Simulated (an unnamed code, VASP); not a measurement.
# SiC: VASP beside the unnamed code

```
Si C
1.0
     2.98310    0.00000    0.00000
    -1.49155    2.58344    0.00000
     0.00000    0.00000    4.89666
Si C
2 2
Direct
  0.33333 0.66667 0.99967
  0.66667 0.33333 0.49967
  0.33333 0.66667 0.37533
  0.66667 0.33333 0.87533
```

Change from the starting cell: hydrostatic strain -3.0%.

Alike in both runs: task single point; functional HSE06; k mesh 6 × 6 × 4; no spin polarisation.

|  | VASP | unnamed code |
| --- | --- | --- |
| version | VASP 6.6.1 | unnamed code |
| potentials or method | VASP PAW PBE potentials, release 64 (Si, C) | plane waves, PAW |
| plane-wave cutoff (eV) | 520 | 420 |
| occupations | gaussian, width 0.01 eV | fixed |
| valence electrons in the cell | 16 | 16 |

|  | VASP | unnamed code | unnamed code less VASP |
| --- | --- | --- | --- |
| gap on the k mesh at the Fermi level (eV) | 3.01 | 3.01 | -0.001 |
| pressure (GPa) | 23.2 | 23.7 | +0.53 |
| traceless stress, the component that is largest in VASP (GPa) | -0.68 | -0.73 | -0.049 |
| rms of the force components (eV/Å) | 0.011 | 0.012 | +0.0007 |

Atom by atom the forces differ by 0.001 eV/Å (rms over components). The unnamed code's warnings: stress exchange threshold loose, stress scf threshold loose.

How long it took:

- unnamed code: 27 s of wall time on 1 NVIDIA H100 GPU, with 2 threads of an AMD EPYC 7R13 (Zen 3).

Each run was timed once on a shared host, so it is rough. A run may also have computed things that aren't shown. The unnamed code was a development build. These times show the scale of the cost.
